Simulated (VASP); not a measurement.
## Al: electric field gradients with PBEsol

The system is Al.

```
Al
1.0
     2.72157    0.00000    0.00000
     0.00000    2.72157    0.00000
     0.00000    0.00000    2.72157
Al
1
Direct
  0.00000 0.00000 0.00000
```

```yaml
Program: VASP 6.6.1
Task: electric field gradients
Functional: PBEsol
Potentials_or_basis: VASP PAW PBE potentials, release 64 (Al)
Cutoff: 400 eV
k_mesh: 15 × 15 × 15
Occupations: fermi-dirac, width 0.05 eV
Spin: no spin polarisation
Dipole_correction: no
Further_INCAR_settings: ALGO = Normal; EDIFF = 1e-08; NBANDS = 8
```

- Pressure: -1.3 GPa

Levels at points of the mesh, in eV from the Fermi level:
```
           k point  band 1  band 2  band 3  band 4
(0.00, 0.00, 0.00)   -9.52    8.02    8.02    9.14
```

It took 15 s on 1 thread of Intel Xeon 8259CL, on a shared host, peak memory 0.12 GiB.

Caveat: without QUAD_EFG the Cq values of the log hold for a quadrupole moment of 1 mb, not for the nuclei; the PAW data sets were made with another functional, which shifts forces and pressure a little.
